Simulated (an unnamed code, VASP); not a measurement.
## Two plane-wave programs on SiO2

```
Si O
1.0
     4.28475   -2.47374    0.00005
     4.28475    2.47374    0.00005
     0.00006    0.00000    5.44050
Si O
3 6
Direct
  0.47018 0.00011 0.16667
  0.52961 0.47039 0.50000
  0.99989 0.52982 0.83333
  0.26693 0.58758 0.71454
  0.85442 0.41260 0.61880
  0.58740 0.14558 0.38120
  0.14535 0.26716 0.04790
  0.41242 0.73307 0.28546
  0.73284 0.85465 0.95210
```

Alike in both runs: functional PBEsol; k mesh 6 × 6 × 4; occupations gaussian, width 0.02 eV; no spin polarisation.

The unnamed code relaxed the structure, and its values are those at the end. VASP's run is a single point on that final structure, the one shown.

```csv
,VASP,unnamed code
version,VASP 6.6.1,unnamed code
potentials or method,"VASP PAW PBE potentials, release 64 (Si, O), cutoff 520 eV","scalar-relativistic, plane waves, PAW"
valence electrons in the cell,48,48
```

```tsv
	VASP	unnamed code	unnamed code less VASP
gap on the k mesh at the Fermi level (eV)	5.72	5.72	-0.001
least direct gap on the mesh (eV)	6.04	6.03	-0.005
pressure (GPa)	0.6	0.0	-0.59
rms of the force components (eV/Å)	0.011	0.000	-0.0109
```

VASP's potentials were made for PBE, not for PBEsol. The functional is the same, so the differences come from potentials, cutoffs and numerics.

Run times:

|  | unnamed code | VASP |
| --- | --- | --- |
| wall time | 11 s | not given |
| run on | 4 threads | 1 core |
| processor | AMD EPYC 9R45 (Zen 5) | Intel Xeon 6975P-C (Granite Rapids) |
| launch command | `dft run input.yaml --threads 4 --pin off --max-ram 10240MiB --backend cpu --events-out ev --progress --plain --runs-dir out` | `mpirun -np 1 vasp_std > vasp.out` |

Each time is that of a single run on a shared host, so it is rough. The unnamed code's time covers its whole relaxation, of 8 steps. The unnamed code was a development build.
